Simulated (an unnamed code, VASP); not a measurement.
Two plane-wave programs on Hf2CO2

Contents of POSCAR:

```
Hf2CO2
1.0
    3.2751291549      0.0000000000      0.0000000000
   -1.6375645775      2.8363450489      0.0000000000
    0.0000000000      0.0000000000     26.1400000000
O Hf C
2 2 1
Direct
    0.0000000000      0.0000000000      0.5344067906
    0.3333333333      0.6666666667      0.7090769660
    0.3333333333      0.6666666667      0.5691855224
    0.0000000000      0.0000000000      0.6741790212
    0.6666666667      0.3333333333      0.6216775751
```

INCAR.step1

```
ALGO = Normal
DIPOL = 0.5 0.5 0.622
EDIFF = 1E-5
ENCUT = 580
GGA = PE
GGA_COMPAT = False
IDIPOL = 3
ISMEAR = 0
LASPH = True
LCHARG = False
LDIPOL = True
LREAL = False
LWAVE = True
NBANDS = 26
NELM = 120
NELMDL = -8
PREC = Accurate
SIGMA = 0.04
```

INCAR.step2

```
ALGO = Normal
BPARAM = 11.95
CPARAM = 0.0093
DIPOL = 0.5 0.5 0.622
EDIFF = 1E-6
ENCUT = 580
GGA_COMPAT = False
IDIPOL = 3
ISIF = 2
ISMEAR = 0
ISTART = 1
IVDW_NL = 2
LASPH = True
LCHARG = False
LDIPOL = True
LMIXTAU = True
LREAL = False
LUSE_VDW = True
LWAVE = False
METAGGA = R2SCAN
NBANDS = 26
NELM = 120
PREC = Accurate
SIGMA = 0.04
```

The input KPOINTS:

```
k-points
0
Gamma
  12 12 1
```

Input for the unnamed code:

```yaml
crystal:
  lattice:
    - [3.2751291549, 0.0, 0.0]
    - [-1.6375645775, 2.8363450489, 0.0]
    - [0.0, 0.0, 26.14]
  atoms:
    - { symbol: O, position: [0.0, 0.0, 0.5344067906] }
    - { symbol: Hf, position: [0.3333333333, 0.6666666667, 0.5691855224] }
    - { symbol: C, position: [0.6666666667, 0.3333333333, 0.6216775751] }
    - { symbol: Hf, position: [0.0, 0.0, 0.6741790212] }
    - { symbol: O, position: [0.3333333333, 0.6666666667, 0.709076966] }
basis:
  ecutwfc: 500
kpoints:
  mp_grid: { grid: [12, 12, 1] }
hamiltonian:
  xc: r2scan
  dispersion: rvv10
  pseudopotentials: { kind: paw, paw: { folder: soft_1 } }
scf:
  occupations: { method: gaussian, width: 0.04 }
  n_extra_bands: 7
  max_iter: 160
output:
  forces: true
  eigenvalues: true
  write_density: true
  write_potential: true
  elf: true
  volumetric_format: npy
efield:
  axis: 3
  dipole_correction: true
```

Alike in both runs: task single point; functional r2SCAN; dispersion rVV10; k mesh 12 × 12 × 1; occupations gaussian, width 0.04 eV; no spin polarisation.

|  | VASP | unnamed code |
| --- | --- | --- |
| version | VASP 6.6.1 | unnamed code |
| potentials or method | VASP PAW PBE potentials, release 64 (O, Hf_pv, C), cutoff 580 eV | scalar-relativistic, plane waves, PAW |
| valence electrons in the cell | 36 | 68 |

|  | VASP | unnamed code | unnamed code less VASP |
| --- | --- | --- | --- |
| gap on the k mesh at the Fermi level (eV) | 1.36 | 1.32 | -0.044 |
| least direct gap on the mesh (eV) | 2.58 | 2.54 | -0.045 |
| rms of the force components (eV/Å) | 0.064 | 0.015 | -0.0496 |

VASP's potentials were made for PBE, not for r2SCAN. VASP's potentials hold 36 valence electrons a cell and the unnamed code's 68, so a difference there can come from the potentials and not from the codes. The unnamed code's warnings: xc potential rough in thin density.

Neither program's run includes spin-orbit coupling.

Cost of the runs:

|  | unnamed code | VASP |
| --- | --- | --- |
| wall time | 36 s | not given |
| run on | 2 threads | 1 core |
| processor | AMD EPYC 7R43 (Zen 3) | Intel Xeon Platinum 8488C (Sapphire Rapids) |
| launch command | `dft run input.yaml --threads 2 --pin off --max-ram 5120MiB --backend cpu --events-out ev --progress --plain --runs-dir out` | `mpirun -np 1 vasp_std > vasp.out` |

Each time is that of a single run on a shared host, so it is rough. A run may also have computed things that aren't shown. The unnamed code was a development build. These times show the scale of the cost.
